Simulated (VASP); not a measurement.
# Si5Cl in VASP: single point with PBE

Aim: the single point of Si5Cl with PBE.

Program: VASP 6.6.1. These are calculated values, not measurements. Logs are shortened: lines on timing, memory, paths and dates and some standing lists are left out, and cuts for length are marked.

### 1 The cell of the first run

The cell holds a slab with vacuum, 12 atoms: a = 3.868 Å, b = 3.868 Å, c = 31.581 Å, α = 90.00°, β = 90.00°, γ = 120.00°.

### 2 Single point, PBE

Input file INCAR:

```
SYSTEM = Si5Cl
PREC = Accurate
ENCUT = 400
EDIFF = 1E-6
ISMEAR = 0
SIGMA = 0.03
LREAL = .False.
LASPH = .True.
NELM = 120
ALGO = Normal
ISIF = 2
LWAVE = .False.
LCHARG = .True.
LDIPOL = .True.
IDIPOL = 3
DIPOL = 0.5 0.5 0.500
GGA = PE
LELF = .True.
LVHAR = .True.
LVACPOTAV = .True.
NBANDS = 39
GGA_COMPAT = .False.
NELMDL = -8
```

Input file KPOINTS:

```
regular mesh
0
Gamma
  9 9 1
  0 0 0
```

Input file POSCAR:

```
Si5Cl
1.0
    3.8676348618      0.0000000000      0.0000000000
   -1.9338173806      3.3494700840      0.0000000000
    0.0000000000      0.0000000000     31.5810817559
Si Cl
10 2
Direct
    0.0000000000      0.0000000000      0.2875139006
    0.6666670000      0.3333330000      0.3125124525
    0.6666670000      0.3333330000      0.3875081082
    0.3333330000      0.6666670000      0.4125066602
    0.3333330000      0.6666670000      0.4875023159
    0.0000000000      0.0000000000      0.5125008678
    0.0000000000      0.0000000000      0.5874933398
    0.6666670000      0.3333330000      0.6124918918
    0.6666670000      0.3333330000      0.6874875475
    0.3333330000      0.6666670000      0.7124860994
    0.3333330000      0.6666670000      0.7783483145
    0.0000000000      0.0000000000      0.2216516855
```

Potentials or basis: VASP PAW PBE potentials, release 64 (Si, Cl).

The run is started by

```bash
$ cat potpaw_PBE.64/Si/POTCAR potpaw_PBE.64/Cl/POTCAR > POTCAR
$ mpirun -np 1 vasp_std > vasp.out
```

OUTCAR:

```text
SYSTEM = Si5Cl
   PREC = Accurate
   ENCUT = 400
   EDIFF = 1E-6
   ISMEAR = 0
   LREAL = .False.
   LASPH = .True.
   NELM = 120
   ISIF = 2
   GGA = PE
   NELMDL = -8

 ion  position               nearest neighbor table
   1  0.000  0.000  0.288-  12 2.08   2 2.37   2 2.37   2 2.37
   2  0.667  0.333  0.313-   1 2.37   1 2.37   1 2.37   3 2.37
   3  0.667  0.333  0.388-   4 2.37   4 2.37   4 2.37   2 2.37
   4  0.333  0.667  0.413-   3 2.37   3 2.37   3 2.37   5 2.37
   5  0.333  0.667  0.488-   6 2.37   6 2.37   6 2.37   4 2.37
   6  0.000  0.000  0.513-   7 2.37   5 2.37   5 2.37   5 2.37
   7  0.000  0.000  0.587-   6 2.37   8 2.37   8 2.37   8 2.37
   8  0.667  0.333  0.612-   7 2.37   7 2.37   7 2.37   9 2.37
   9  0.667  0.333  0.687-  10 2.37  10 2.37  10 2.37   8 2.37
  10  0.333  0.667  0.712-  11 2.08   9 2.37   9 2.37   9 2.37
  11  0.333  0.667  0.778-  10 2.08
  12  0.000  0.000  0.222-   1 2.08

  LATTYP: Found a hexagonal cell.
 ALAT       =     3.8676348618
 C/A-ratio  =     8.1654765469

  Lattice vectors:

 A1 = (   3.8676348618,   0.0000000000,   0.0000000000)
 A2 = (  -1.9338173806,   3.3494700840,   0.0000000000)
 A3 = (   0.0000000000,   0.0000000000,  31.5810817559)

Analysis of symmetry for initial positions (statically):
=====================================================================
 Subroutine PRICEL returns:
 Original cell was already a primitive cell.

 Routine SETGRP: Setting up the symmetry group for a
 hexagonal supercell.

 Subroutine GETGRP returns: Found 12 space group operations
 (whereof  6 operations were pure point group operations)
 out of a pool of 24 trial point group operations.

The static configuration has the point symmetry C_3v.
 The point group associated with its full space group is D_3d.

Analysis of symmetry for dynamics (positions and initial velocities):
=====================================================================
 Subroutine PRICEL returns:
 Original cell was already a primitive cell.

 Routine SETGRP: Setting up the symmetry group for a
 hexagonal supercell.

 Subroutine GETGRP returns: Found 12 space group operations
 (whereof  6 operations were pure point group operations)
 out of a pool of 24 trial point group operations.

The dynamic configuration has the point symmetry C_3v.
 The point group associated with its full space group is D_3d.

 Subroutine INISYM returns: Found 12 space group operations
 (whereof  6 operations are pure point group operations),
 and found     1 'primitive' translations

----------------------------------------------------------------------------------------

                                     Primitive cell

  volume of cell :     409.1180

  direct lattice vectors                    reciprocal lattice vectors
     3.867634862  0.000000000  0.000000000     0.258555948  0.149277341  0.000000000
    -1.933817381  3.349470084  0.000000000     0.000000000  0.298554689  0.000000000
     0.000000000  0.000000000 31.581081756     0.000000000  0.000000000  0.031664526

  length of vectors
     3.867634862  3.867634872 31.581081756     0.298554690  0.298554689  0.031664526

  position of ions in fractional coordinates (direct lattice)
     0.000000000  0.000000000  0.287513901
     0.666667000  0.333333000  0.312512453
     0.666667000  0.333333000  0.387508108
     0.333333000  0.666667000  0.412506660
     0.333333000  0.666667000  0.487502316
     0.000000000  0.000000000  0.512500868
     0.000000000  0.000000000  0.587493340
     0.666667000  0.333333000  0.612491892
     0.666667000  0.333333000  0.687487547
     0.333333000  0.666667000  0.712486099
     0.333333000  0.666667000  0.778348315
     0.000000000  0.000000000  0.221651685

  ion indices of the primitive-cell ions
   primitive index   ion index
                 1           1
                 2           2
                 3           3
                 4           4
                 5           5
                 6           6
                 7           7
                 8           8
                 9           9
                10          10
                11          11
                12          12

----------------------------------------------------------------------------------------

 KPOINTS: regular mesh

Automatic generation of k-mesh.
 Grid dimensions read from file:
 generate k-points for:    9    9    1

 Generating k-lattice:

  Cartesian coordinates                     Fractional coordinates (reciprocal lattice)
     0.028728439  0.016586371  0.000000000     0.111111111  0.000000000  0.000000000
     0.000000000  0.033172743  0.000000000     0.000000000  0.111111111  0.000000000
     0.000000000  0.000000000  0.031664526     0.000000000  0.000000000  1.000000000

  Length of vectors
     0.033172743  0.033172743  0.031664526

  Shift w.r.t. Gamma in fractional coordinates (k-lattice)
     0.000000000  0.000000000  0.000000000

 Subroutine IBZKPT returns following result:
 ===========================================

 Found     12 irreducible k-points:

 Following reciprocal coordinates:
            Coordinates               Weight
  0.000000  0.000000  0.000000      1.000000
  0.111111  0.000000  0.000000      6.000000
  0.222222  0.000000  0.000000      6.000000
  0.333333  0.000000  0.000000      6.000000
  0.444444  0.000000  0.000000      6.000000
  0.111111  0.111111  0.000000      6.000000
  0.222222  0.111111  0.000000     12.000000
  0.333333  0.111111  0.000000     12.000000
  0.444444  0.111111  0.000000      6.000000
  0.222222  0.222222  0.000000      6.000000
  0.333333  0.222222  0.000000     12.000000
  0.333333  0.333333  0.000000      2.000000
   k-points           NKPTS =     12   k-points in BZ     NKDIM =     12   number of bands    NBANDS=     39
   number of dos      NEDOS =    301   number of ions     NIONS =     12
   total plane-waves  NPLWV = 164640
   dimension x,y,z NGX =    28 NGY =   28 NGZ =  210
   dimension x,y,z NGXF=    56 NGYF=   56 NGZF=  420
   ions per type =              10   2
   NGX,Y,Z   is equivalent  to a cutoff of  12.04, 12.04, 11.05 a.u.
   NGXF,Y,Z  is equivalent  to a cutoff of  24.07, 24.07, 22.11 a.u.
 SYSTEM =  Si5Cl
   PREC   = accura    normal or accurate (medium, high low for compatibility)
   ISTART =      0    job   : 0-new  1-cont  2-samecut
   ICHARG =      2    charge: 1-file 2-atom 10-const
   ISPIN  =      1    spin polarized calculation?
   LNONCOLLINEAR =      F non collinear calculations
   LSORBIT =      F    spin-orbit coupling
   LASPH  =      T    aspherical Exc in radial PAW
   ENCUT  =  400.0 eV  29.40 Ry    5.42 a.u.   6.31  6.31 51.50*2*pi/ulx,y,z
   NELM   =    120;   NELMIN=  2; NELMDL= -8     # of ELM steps
   EDIFF  = 0.1E-05   stopping-criterion for ELM
   LREAL  =      F    real-space projection
   EDIFFG = 0.1E-04   stopping-criterion for IOM
   NSW    =      0    number of steps for IOM
   IBRION =     -1    ionic relax: 0-MD 1-quasi-New 2-CG
   NFREE  =      0    steps in history (QN), initial steepest desc. (CG)
   ISIF   =      2    stress and relaxation
   ISYM   =      2    0-nonsym 1-usesym 2-fastsym
   POTIM  = 0.5000    time-step for ionic-motion
   TEBEG  =    0.0;   TEEND  =   0.0 temperature during run
   PSTRESS=    0.0 pullay stress
   NELECT =      54.0000    total number of electrons
   NUPDOWN=      -1.0000    fix difference up-down
   EMIN   =  10.00;   EMAX   =-10.00  energy-range for DOS
   EFERMI =   0.00;   METHOD = LEGACY
   ISMEAR =     0;   SIGMA  =   0.03  broadening in eV -4-tet -1-fermi 0-gaus
   EFERMI_NEDOS =   21; number of points for ismear=-14 and -15
   IALGO  =     38    algorithm
   IMIX   =      4    mixing-type and parameters
     AMIX     =   0.40;   BMIX     =  1.00
     AMIX_MAG =   1.60;   BMIX_MAG =  1.00
  volume/ion in A,a.u.               =      34.09       230.07
  Fermi-wavevector in a.u.,A,eV,Ry     =   0.833534  1.575151  9.453037  0.694779
  Thomas-Fermi vector in A             =   1.946774
   LORBIT       =      0    0 simple, 1 ext, 2 COOP (PROOUT), +10 PAW based schemes
   GGA     = PE    functional components
   LHFCALC =     F    Hartree Fock is set to
   AEXX    =    0.0000 exact exchange contribution
   IVDW    =     0    specifies the selected vdW correction
   LEPSILON=     F    determine dielectric tensor
   LRPA    =     F    only Hartree local field effects (RPA)
 non-spin polarized calculation
 Gauss-broadening in eV      SIGMA  =   0.03
  energy-cutoff  :      400.00
  volume of cell :      409.12
 maximum number of plane-waves:      7471
 NGX is ok and might be reduce to    28
   NGX = 13   NGY = 13   NGZ =103

 number of electron      54.0000001 magnetization

 dipolmoment           0.000000      0.000000     -0.000427 electrons x Angstroem

 Free energy of the ion-electron system (eV)
  ---------------------------------------------------
  ext. energy  EPLUGINS =         0.00000000
  ---------------------------------------------------
  free energy    TOTEN  =       -60.65494941 eV

  energy without entropy =      -60.65494941  energy(sigma->0) =      -60.65494941

 E-fermi :   0.9938     XC(G=0):  -6.0124

 val. band max:        0.8189180671   @ k =   0.0000   0.0000   0.0000
 cond. band min:       1.6302010487   @ k =   0.4444   0.0000   0.0000
 fundamental gap:      0.8112829816
 Fermi energy:         0.9938133489

 k-point     1 :       0.0000    0.0000    0.0000
  band No.  band energies     occupation
      1     -14.8820      2.00000
      2     -14.8760      2.00000
      3     -10.8908      2.00000
      4     -10.5323      2.00000
      5      -9.9875      2.00000
      6      -9.3778      2.00000
[... 31 lines left out ...]
     38       4.2050      0.00000
     39       4.2050      0.00000
[... 460 lines left out ...]
     38       6.6495      0.00000
     39       6.7141      0.00000

------------------------ aborting loop because EDIFF is reached ----------------------------------------

  FORCE on cell =-STRESS in cart. coord.  units (eV):
  Direction    XX          YY          ZZ          XY          YZ          ZX
  --------------------------------------------------------------------------------------
  -------------------------------------------------------------------------------------
  Total        0.5172836      0.5172836     -1.0071712      0.0000000      0.0000000     -0.0000000
  in kB        2.0257726      2.0257726     -3.9442580      0.0000000      0.0000000     -0.0000000
  external PRESSURE =       0.0357624 kB  Pullay stress =       0.0000000 kB

 VOLUME and BASIS-vectors are now :
 -----------------------------------------------------------------------------
  energy-cutoff  :      400.00
  volume of cell :      409.12
      direct lattice vectors                 reciprocal lattice vectors
     3.867634862  0.000000000  0.000000000     0.258555948  0.149277341  0.000000000
    -1.933817381  3.349470084  0.000000000     0.000000000  0.298554689  0.000000000
     0.000000000  0.000000000 31.581081756     0.000000000  0.000000000  0.031664526

 POSITION                                       TOTAL-FORCE (eV/Angst)
 -----------------------------------------------------------------------------------
      0.00000      0.00000      9.08000         0.000000      0.000000      0.014356
      1.93382      1.11649      9.86948         0.000000      0.000000     -0.148538
      1.93382      1.11649     12.23793        -0.000000      0.000000      0.000492
     -0.00000      2.23298     13.02741         0.000000      0.000000      0.008902
     -0.00000      2.23298     15.39585         0.000000      0.000000     -0.002193
      0.00000      0.00000     16.18533        -0.000000      0.000000      0.002193
      0.00000      0.00000     18.55368        -0.000000     -0.000000     -0.008902
      1.93382      1.11649     19.34316         0.000000     -0.000000     -0.000492
      1.93382      1.11649     21.71160        -0.000000     -0.000000      0.148538
     -0.00000      2.23298     22.50108         0.000000     -0.000000     -0.014356
     -0.00000      2.23298     24.58108        -0.000000      0.000000     -0.139289
      0.00000      0.00000      7.00000         0.000000     -0.000000      0.139289
 -----------------------------------------------------------------------------------
    total drift:                                0.001953     -0.001128     -0.020630

  FREE ENERGIE OF THE ION-ELECTRON SYSTEM (eV)
  ---------------------------------------------------
  free  energy   TOTEN  =       -60.6549494128 eV

  energy  without entropy=      -60.6549494128  energy(sigma->0) =      -60.65494941

 vacuum level on the upper side and lower side of the slab         6.538         6.544
```

Run time: 6.1 min. Hardware: 1 thread of Intel Xeon (Emerald Rapids), shared host; peak memory 0.45 GiB.

What came out:

* Free energy: -60.6549 eV
* Largest force: 0.149 eV/Å
* Band gap on the k mesh: 0.81 eV (least direct gap 1.49 eV)

Forces in eV/Å, atoms in the order of the input:
```
Si   0.000  0.000  0.014
Si   0.000  0.000 -0.149
Si   0.000  0.000  0.000
Si   0.000  0.000  0.009
Si   0.000  0.000 -0.002
Si   0.000  0.000  0.002
Si   0.000  0.000 -0.009
Si   0.000  0.000  0.000
Si   0.000  0.000  0.149
Si   0.000  0.000 -0.014
Cl   0.000  0.000 -0.139
Cl   0.000  0.000  0.139
```

Levels at points of the mesh, in eV from the valence-band top:
| k point | band 24 | band 25 | band 26 | band 27 | band 28 | band 29 | band 30 | band 31 |
| --- | --- | --- | --- | --- | --- | --- | --- | --- |
| (0.00, 0.00, 0.00) | -0.16 | -0.16 | 0.00 | 0.00 | 1.49 | 1.65 | 1.82 | 2.16 |
